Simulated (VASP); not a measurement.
The system is N.

```
N
1.0
    -1.20026    1.21854    1.21854
     1.21854   -1.20026    1.21854
     1.21854    1.21854   -1.20026
N
1
Direct
  0.00000 0.00000 0.00000
```

Base run:

| Item | Value |
| --- | --- |
| Program | VASP 6.6.1 |
| Functional | PBE |
| Dispersion | D4 |
| Potentials or basis | VASP PAW PBE potentials, release 64 (N) |
| Cutoff | 520 eV |
| k mesh | 16 × 16 × 16 |
| Occupations | fermi-dirac, width 0.05 eV |
| Spin | no spin polarisation |

Its results: band gap on the k mesh zero (an odd number of electrons rules out a gap without spin polarisation); pressure 0.4 GPa.

The run is repeated on the same cell with these changes: dispersion from D4 to none. What comes out?

Band gap on the k mesh zero (an odd number of electrons rules out a gap without spin polarisation); pressure -0.3 GPa.

Timing: of two timed runs behind this, the shorter took 16 s of wall time and the longer 17 s, on one MPI rank of Intel Xeon 8259CL. Launch command: `mpirun -np 1 vasp_std > vasp.out`. The hosts were shared with other jobs, which can slow a run.
